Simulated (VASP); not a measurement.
**MgO: single point with PBE**

System: MgO, a slab with vacuum.

```
CELL_PARAMETERS angstrom
3.17900 0.00000 0.00000
-1.58950 2.75309 0.00000
0.00000 0.00000 28.00000
ATOMIC_POSITIONS crystal
Mg 0.33333 0.66667 0.50511
O 0.66667 0.33333 0.49489
```

- Program: VASP 6.6.1
- Task: single point
- Functional: PBE
- Potentials or basis: VASP PAW PBE potentials, release 64 (Mg, O)
- Cutoff: 520 eV
- k mesh: 9 × 9 × 1
- Occupations: gaussian, width 0.02 eV
- Spin: no spin polarisation

```
Largest force          : 1.193 eV/Å
Band gap on the k mesh : 2.76 eV (least direct gap 2.88 eV)
```

Forces in eV/Å, atoms in the order of the input:
```
Mg   0.000  0.000 -1.193
O    0.000  0.000  1.193
```

Levels at points of the mesh, in eV from the valence-band top:
```
           k point  band 1  band 2  band 3  band 4  band 5  band 6  band 7  band 8  band 9
(0.00, 0.00, 0.00)  -15.42   -1.20   -0.12   -0.12    2.76    4.44    4.94    5.79    6.52
```

Wall time 68 s on 1 thread of Intel Xeon 8481C, with other jobs on the host, peak memory 0.35 GiB.
